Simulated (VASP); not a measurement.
# Al in VASP: further runs

Al is run at these levels: PBEsol; tasks: single point.

Everything below comes from runs of VASP 6.6.1. Logs are shortened: lines on timing, memory, paths and dates and some standing lists are left out, and cuts for length are marked.

### Step 1. The cell of the first run

Symmetry: Im-3m, No. 229, cubic system. Conventional cell: a = 3.341 Å, b = 3.341 Å, c = 3.341 Å, α = 90.00°, β = 90.00°, γ = 90.00°. Within 3.8 Å of Al (site symmetry m-3m) lie 14 Al at 2.89 to 3.34 Å.

This isn't the form of Al at room conditions, which is fcc.

### Step 2. Single point, PBEsol (strain +0.040 along x and y, +0.040 along z)

INCAR reads:

```
SYSTEM = Al
ALGO     = Normal         ! electronic algorithm
EDIFF    = 1E-6           ! SCF threshold, eV
ENCUT    = 500            ! plane-wave cutoff, eV
GGA      = PS             ! functional
GGA_COMPAT= .FALSE.      
ISIF     = 2              ! what is computed and relaxed
ISMEAR   = 0              ! smearing method
LASPH    = .TRUE.         ! aspherical terms in the spheres
LCHARG   = .FALSE.        ! write CHGCAR
LREAL    = .FALSE.        ! projectors in reciprocal space
LWAVE    = .FALSE.        ! write WAVECAR
NBANDS   = 8              ! bands
NELM     = 120            ! most SCF steps
PREC     = Accurate       ! precision mode
SIGMA    = 0.15           ! smearing width, eV
```

KPOINTS reads:

```
k-points
0
G
  26 26 26
  0 0 0
```

POSCAR reads:

```
Al
1.0
   -1.6706965641      1.6706965641      1.6706965641
    1.6706965641     -1.6706965641      1.6706965641
    1.6706965641      1.6706965641     -1.6706965641
Al
1
Direct
    0.0000000000      0.0000000000      0.0000000000
```

Potentials or basis: VASP PAW PBE potentials, release 64 (Al).

Run with:

```sh
cat potpaw_PBE.64/Al/POTCAR > POTCAR
mpirun -np 1 vasp_std > vasp.out
```

OUTCAR:

```text
SYSTEM = Al
   EDIFF = 1E-6
   ENCUT = 500
   GGA = PS
   ISIF = 2
   ISMEAR = 0
   LASPH = .TRUE.
   LREAL = .FALSE.
   NELM = 120
   PREC = Accurate

 ion  position               nearest neighbor table
   1  0.000  0.000  0.000-

  LATTYP: Found a body centered cubic cell.
 ALAT       =     3.3413931282

  Lattice vectors:

 A1 = (  -1.6706965641,   1.6706965641,   1.6706965641)
 A2 = (   1.6706965641,  -1.6706965641,   1.6706965641)
 A3 = (   1.6706965641,   1.6706965641,  -1.6706965641)

Analysis of symmetry for initial positions (statically):
=====================================================================
 Subroutine PRICEL returns:
 Original cell was already a primitive cell.

 Routine SETGRP: Setting up the symmetry group for a
 body centered cubic supercell.

 Subroutine GETGRP returns: Found 48 space group operations
 (whereof 48 operations were pure point group operations)
 out of a pool of 48 trial point group operations.

The static configuration has the point symmetry O_h .

Analysis of symmetry for dynamics (positions and initial velocities):
=====================================================================
 Subroutine PRICEL returns:
 Original cell was already a primitive cell.

 Routine SETGRP: Setting up the symmetry group for a
 body centered cubic supercell.

 Subroutine GETGRP returns: Found 48 space group operations
 (whereof 48 operations were pure point group operations)
 out of a pool of 48 trial point group operations.

The dynamic configuration has the point symmetry O_h .

 Subroutine INISYM returns: Found 48 space group operations
 (whereof 48 operations are pure point group operations),
 and found     1 'primitive' translations

----------------------------------------------------------------------------------------

                                     Primitive cell

  volume of cell :      18.6532

  direct lattice vectors                    reciprocal lattice vectors
    -1.670696564  1.670696564  1.670696564     0.000000000  0.299276368  0.299276368
     1.670696564 -1.670696564  1.670696564     0.299276368  0.000000000  0.299276368
     1.670696564  1.670696564 -1.670696564     0.299276368  0.299276368  0.000000000

  length of vectors
     2.893731333  2.893731333  2.893731333     0.423240699  0.423240699  0.423240699

  position of ions in fractional coordinates (direct lattice)
     0.000000000  0.000000000  0.000000000

  ion indices of the primitive-cell ions
   primitive index   ion index
                 1           1

----------------------------------------------------------------------------------------

 KPOINTS: k-points

Automatic generation of k-mesh.
 Grid dimensions read from file:
 generate k-points for:   26   26   26

 Generating k-lattice:

  Cartesian coordinates                     Fractional coordinates (reciprocal lattice)
     0.000000000  0.011510630  0.011510630     0.038461538  0.000000000  0.000000000
     0.011510630  0.000000000  0.011510630     0.000000000  0.038461538  0.000000000
     0.011510630  0.011510630  0.000000000     0.000000000  0.000000000  0.038461538

  Length of vectors
     0.016278488  0.016278488  0.016278488

  Shift w.r.t. Gamma in fractional coordinates (k-lattice)
     0.000000000  0.000000000  0.000000000

 Subroutine IBZKPT returns following result:
 ===========================================

 Found    511 irreducible k-points:

 Following reciprocal coordinates:
            Coordinates               Weight
  0.000000  0.000000  0.000000      1.000000
  0.038462  0.000000  0.000000     12.000000
  0.076923  0.000000  0.000000     12.000000
  0.115385  0.000000  0.000000     12.000000
  0.153846  0.000000  0.000000     12.000000
  0.192308  0.000000  0.000000     12.000000
[... 16 lines left out ...]
  0.346154  0.038462  0.000000     48.000000
  0.384615  0.038462  0.000000     48.000000
 [... further k-points ...]
   k-points           NKPTS =    511   k-points in BZ     NKDIM =    511   number of bands    NBANDS=      8
   number of dos      NEDOS =    301   number of ions     NIONS =      1
   total plane-waves  NPLWV =  13824
   dimension x,y,z NGX =    24 NGY =   24 NGZ =   24
   dimension x,y,z NGXF=    48 NGYF=   48 NGZF=   48
   ions per type =               1
   NGX,Y,Z   is equivalent  to a cutoff of  13.79, 13.79, 13.79 a.u.
   NGXF,Y,Z  is equivalent  to a cutoff of  27.58, 27.58, 27.58 a.u.
 SYSTEM =  Al
   PREC   = accura    normal or accurate (medium, high low for compatibility)
   ISTART =      0    job   : 0-new  1-cont  2-samecut
   ICHARG =      2    charge: 1-file 2-atom 10-const
   ISPIN  =      1    spin polarized calculation?
   LNONCOLLINEAR =      F non collinear calculations
   LSORBIT =      F    spin-orbit coupling
   LASPH  =      T    aspherical Exc in radial PAW
   ENCUT  =  500.0 eV  36.75 Ry    6.06 a.u.   5.28  5.28  5.28*2*pi/ulx,y,z
   NELM   =    120;   NELMIN=  2; NELMDL= -5     # of ELM steps
   EDIFF  = 0.1E-05   stopping-criterion for ELM
   LREAL  =      F    real-space projection
   EDIFFG = 0.1E-04   stopping-criterion for IOM
   NSW    =      0    number of steps for IOM
   IBRION =     -1    ionic relax: 0-MD 1-quasi-New 2-CG
   NFREE  =      0    steps in history (QN), initial steepest desc. (CG)
   ISIF   =      2    stress and relaxation
   ISYM   =      2    0-nonsym 1-usesym 2-fastsym
   POTIM  = 0.5000    time-step for ionic-motion
   TEBEG  =    0.0;   TEEND  =   0.0 temperature during run
   PSTRESS=    0.0 pullay stress
   NELECT =       3.0000    total number of electrons
   NUPDOWN=      -1.0000    fix difference up-down
   EMIN   =  10.00;   EMAX   =-10.00  energy-range for DOS
   EFERMI =   0.00;   METHOD = LEGACY
   ISMEAR =     0;   SIGMA  =   0.15  broadening in eV -4-tet -1-fermi 0-gaus
   EFERMI_NEDOS =   21; number of points for ismear=-14 and -15
   IALGO  =     38    algorithm
   IMIX   =      4    mixing-type and parameters
     AMIX     =   0.40;   BMIX     =  1.00
     AMIX_MAG =   1.60;   BMIX_MAG =  1.00
  volume/ion in A,a.u.               =      18.65       125.88
  Fermi-wavevector in a.u.,A,eV,Ry     =   0.890289  1.682402 10.784175  0.792614
  Thomas-Fermi vector in A             =   2.011960
   LORBIT       =      0    0 simple, 1 ext, 2 COOP (PROOUT), +10 PAW based schemes
   GGA     = PS    functional components
   LHFCALC =     F    Hartree Fock is set to
   AEXX    =    0.0000 exact exchange contribution
   IVDW    =     0    specifies the selected vdW correction
   LEPSILON=     F    determine dielectric tensor
   LRPA    =     F    only Hartree local field effects (RPA)
 non-spin polarized calculation
 Gauss-broadening in eV      SIGMA  =   0.15
  energy-cutoff  :      500.00
  volume of cell :       18.65
 maximum number of plane-waves:       490
 NGX is ok and might be reduce to    24

 number of electron       3.0000000 magnetization

 Free energy of the ion-electron system (eV)
  ---------------------------------------------------
  ext. energy  EPLUGINS =         0.00000000
  ---------------------------------------------------
  free energy    TOTEN  =        -3.94856285 eV

  energy without entropy =       -3.94348588  energy(sigma->0) =       -3.94602436

 E-fermi :   6.7146     XC(G=0):  -9.8213

 val. band max:        6.7045268352   @ k =   0.5000   0.5000   0.3846
 cond. band min:       6.7147137225   @ k =  -0.3846   0.4231   0.1923
 fundamental gap:      0.0101868873
 Fermi energy:         6.7145524083

 k-point     1 :       0.0000    0.0000    0.0000
  band No.  band energies     occupation
      1      -3.5748      2.00000
      2      19.2557      0.00000
      3      19.2557      0.00000
      4      19.2557      0.00000
      5      19.7130      0.00000
      6      19.7130      0.00000
      7      19.7130      0.00000
      8      22.0941      0.00000

 k-point     2 :       0.0385    0.0000    0.0000
  band No.  band energies     occupation
      1      -3.5356      2.00000
      2      18.4460      0.00000
      3      18.6382      0.00000
      4      19.0883      0.00000
      5      19.6007      0.00000
      6      20.2294      0.00000
      7      20.3965      0.00000
      8      21.6484      0.00000

 k-point     3 :       0.0769    0.0000    0.0000
  band No.  band energies     occupation
      1      -3.4179      2.00000
      2      17.1892      0.00000
      3      17.9035      0.00000
      4      18.6646      0.00000
      5      19.2912      0.00000
      6      20.5465      0.00000
      7      21.1872      0.00000
      8      21.3288      0.00000

 k-point     4 :       0.1154    0.0000    0.0000
  band No.  band energies     occupation
      1      -3.2220      2.00000
      2      15.7734      0.00000
      3      17.2253      0.00000
      4      18.1194      0.00000
      5      18.8563      0.00000
      6      20.1562      0.00000
      7      21.4498      0.00000
      8      22.0425      0.00000

 k-point     5 :       0.1538    0.0000    0.0000
  band No.  band energies     occupation
      1      -2.9482      2.00000
      2      14.3041      0.00000
      3      16.6109      0.00000
      4      17.5441      0.00000
      5      18.3718      0.00000
      6      19.6457      0.00000
      7      21.8873      0.00000
      8      22.1957      0.00000
[... 177 lines left out ...]
 k-point    22 :       0.3077    0.0385    0.0000
  band No.  band energies     occupation
      1      -0.7354      2.00000
      2       8.0537      0.00000
      3      14.1769      0.00000
      4      15.1829      0.00000
      5      16.9410      0.00000
      6      18.2099      0.00000
      7      23.3304      0.00000
      8      24.9134      0.00000

 k-point    23 :       0.3462    0.0385    0.0000
  band No.  band energies     occupation
      1      -0.0428      2.00000
      2       6.8067      0.38490
      3      13.9088      0.00000
      4      14.9049      0.00000
      5      16.6725      0.00000
      6      17.9595      0.00000
      7      23.9123      0.00000
      8      25.5336      0.00000

 k-point    24 :       0.3846    0.0385    0.0000
  band No.  band energies     occupation
      1       0.7233      2.00000
      2       5.6235      2.00000
      3      13.7072      0.00000
      4      14.6956      0.00000
      5      16.4692      0.00000
      6      17.7677      0.00000
      7      24.5389      0.00000
      8      26.1400      0.00000

 [... further k-points ...]

------------------------ aborting loop because EDIFF is reached ----------------------------------------

  FORCE on cell =-STRESS in cart. coord.  units (eV):
  Direction    XX          YY          ZZ          XY          YZ          ZX
  --------------------------------------------------------------------------------------
  -------------------------------------------------------------------------------------
  Total       -0.7761284     -0.7761284     -0.7761284      0.0000000      0.0000000      0.0000000
  in kB      -66.6640124    -66.6640124    -66.6640124      0.0000000      0.0000000      0.0000000
  external PRESSURE =     -66.6640124 kB  Pullay stress =       0.0000000 kB

 VOLUME and BASIS-vectors are now :
 -----------------------------------------------------------------------------
  energy-cutoff  :      500.00
  volume of cell :       18.65
      direct lattice vectors                 reciprocal lattice vectors
    -1.670696564  1.670696564  1.670696564     0.000000000  0.299276368  0.299276368
     1.670696564 -1.670696564  1.670696564     0.299276368  0.000000000  0.299276368
     1.670696564  1.670696564 -1.670696564     0.299276368  0.299276368  0.000000000

 POSITION                                       TOTAL-FORCE (eV/Angst)
 -----------------------------------------------------------------------------------
      0.00000      0.00000      0.00000        -0.000000      0.000000      0.000000
 -----------------------------------------------------------------------------------
    total drift:                                0.000000      0.000000      0.000000

  FREE ENERGIE OF THE ION-ELECTRON SYSTEM (eV)
  ---------------------------------------------------
  free  energy   TOTEN  =        -3.9485628495 eV

  energy  without entropy=       -3.9434858774  energy(sigma->0) =       -3.94602436
```

Run time: 26 s. Hardware: 1 thread of Intel Xeon 8481C, shared host; peak memory 0.18 GiB.

What came out:

```
Free energy            : -3.9486 eV
Pressure               : -6.7 GPa
Band gap on the k mesh : zero (an odd number of electrons rules out a gap without spin polarisation)
```

Caveat: the cell differs from its parent crystal (strain +0.040 along x and y, +0.040 along z); the cell stands under tension; the PAW data sets were made with another functional, which shifts forces and pressure a little.

### Step 3. Single point, PBEsol (strain -0.040 along x and y, +0.000 along z)

INCAR reads:

```
PREC = Accurate
ENCUT = 500
EDIFF = 1E-6
ISMEAR = 0
SIGMA = 0.15
LREAL = False
LASPH = True
NELM = 120
ALGO = Normal
ISIF = 2
LWAVE = False
LCHARG = True
GGA = PS
LELF = True
LVHAR = True
NBANDS = 8
GGA_COMPAT = False
```

KPOINTS reads:

```
Automatic mesh
0
Gamma
  26 26 26
```

POSCAR reads:

```
Al
1.0
   -1.5421814437      1.5421814437      1.6064390039
    1.5421814437     -1.5421814437      1.6064390039
    1.5421814437      1.5421814437     -1.6064390039
Al
1
Direct
    0.0000000000      0.0000000000      0.0000000000
```

Potentials or basis: VASP PAW PBE potentials, release 64 (Al).

Run with:

```sh
cat potpaw_PBE.64/Al/POTCAR > POTCAR
mpirun -np 1 vasp_std > vasp.out
```

Wall time 46 s (1 thread of Intel Xeon 8481C, shared host); peak memory 0.23 GiB.

It converged, with:

```yaml
Free_energy: -3.9715 eV
Pressure: 7.1 GPa
Band_gap_on_the_k_mesh: zero (an odd number of electrons rules out a gap without spin polarisation)
```

Stress tensor (GPa, compression positive):
```
6.54 0.00 0.00
0.00 6.54 0.00
0.00 0.00 8.30
```

Levels at points of the mesh, in eV from the Fermi level:
| k point | band 1 | band 2 | band 3 | band 4 | band 5 |
| --- | --- | --- | --- | --- | --- |
| (0.00, 0.00, 0.00) | -11.68 | 13.40 | 13.40 | 14.39 | 15.55 |
| (0.50, 0.00, 0.00) | -4.69 | -4.08 | 8.74 | 9.04 | 10.86 |
| (0.50, 0.50, 0.00) | -4.47 | -3.70 | 7.86 | 8.22 | 9.83 |
| (0.50, 0.50, 0.50) | 1.22 | 2.40 | 2.40 | 2.51 | 3.08 |

Caveat: the cell differs from its parent crystal (strain -0.040 along x and y, +0.000 along z); the cell stands under pressure; the PAW data sets were made with another functional, which shifts forces and pressure a little.
